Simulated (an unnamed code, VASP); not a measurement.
# Two plane-wave programs on InSb

```
CELL_PARAMETERS angstrom
0.00000 3.30286 3.36724
3.30286 0.00000 3.36724
3.30286 3.30286 0.00000
ATOMIC_POSITIONS crystal
In 0.00000 0.00000 0.00000
Sb 0.25000 0.25000 0.25000
```

Change from the starting cell: strained cell.

Alike in both runs: functional PBE; k mesh 10 × 10 × 10; occupations gaussian, width 0.1 eV; no spin polarisation.

The unnamed code relaxed the structure, and its values are those at the end. VASP's run is a single point on that final structure, the one shown.

```csv
,VASP,unnamed code
version,VASP 6.6.1,unnamed code
potentials or method,"VASP PAW PBE potentials, release 64 (In_d, Sb)","scalar-relativistic, plane waves, PAW"
plane-wave cutoff (eV),500,420
valence electrons in the cell,18,28
```

```csv
,VASP,unnamed code,unnamed code less VASP
gap on the k mesh at the Fermi level (eV),none,none,-
pressure (GPa),-0.2,-0.2,+0.02
```

A gap of «none» marks a metal or a gap that the smearing closes. VASP's potentials hold 18 valence electrons a cell and the unnamed code's 28, so a difference there can come from the potentials and not from the codes. The unnamed code's warnings: stress scf threshold loose.

Spin-orbit coupling is off throughout.

How long it took:

- unnamed code: 16 s of wall time on 4 threads of an AMD EPYC 7571, started by `dft run input.yaml --threads 4 --pin off --max-ram 8192MiB --backend cpu --events-out ev --progress --plain --runs-dir out`.

Each time is that of a single run on a shared host, so it is rough. The unnamed code's time covers its whole relaxation. The unnamed code was a development build.
